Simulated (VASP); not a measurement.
Wanted: the native input for a VASP 6.6.1 run.

```
Task                   : single point
Functional             : PBE
Potentials or basis    : VASP PAW PBE potentials, release 64 (Ta_pv, Al, Sn_d)
Cutoff                 : 520 eV
k mesh                 : 4 × 4 × 4
Occupations            : gaussian, width 0.1 eV
Spin                   : no spin polarisation
Dipole correction      : no
Further INCAR settings : ALGO = Normal; EDIFF = 1e-06; NBANDS = 32
```

The structure of Ta2Al3Sn lies in POSCAR:

```
Ta2Al3Sn
1.0
    3.8994502985      0.0000000000      0.0000000000
    0.0000000000      3.8994502985      0.0000000000
    0.0000000000      0.0000000000      7.2120458356
Ta Al Sn
2 3 1
Direct
    0.5000000000      0.0000000000      0.3068038739
    0.0000000000      0.5000000000      0.6931961261
    0.0000000000      0.0000000000      0.0000000000
    0.5000000000      0.0000000000      0.6794703851
    0.0000000000      0.5000000000      0.3205296149
    0.5000000000      0.5000000000      0.0000000000
```

The cell was generated, and may not be a known phase.

One way to write it, as run:

INCAR

```
ALGO = Normal
EDIFF = 1E-6
ENCUT = 520
GGA = PE
ISIF = 2
ISMEAR = 0
LASPH = True
LCHARG = True
LELF = True
LREAL = False
LVHAR = True
LWAVE = False
NBANDS = 32
NELM = 100
PREC = Accurate
SIGMA = 0.1
```

KPOINTS

```
k-points
0
Gamma
  4 4 4
```

Potentials or basis: VASP PAW PBE potentials, release 64 (Ta_pv, Al, Sn_d).

Command:

```sh
$ cat potpaw_PBE.64/Ta_pv/POTCAR potpaw_PBE.64/Al/POTCAR potpaw_PBE.64/Sn_d/POTCAR > POTCAR
$ mpirun -np 1 vasp_std > vasp.out
```

Results of the run:

```
Pressure               : 0.0 GPa
Largest force          : 0.034 eV/Å
Band gap on the k mesh : zero (an odd number of electrons rules out a gap without spin polarisation)
```

Caveat: the k points lie up to 0.40 Å⁻¹ apart, too coarse for converged energies and pressures of a metal; spin-orbit coupling is left out, which moves the levels of the heavy elements.

It took 74 s on 1 thread of Intel(R) Xeon(R) Platinum 8259CL CPU @ 2.50GHz (Skylake/Cascade Lake), on a shared host, peak memory 0.24 GiB.
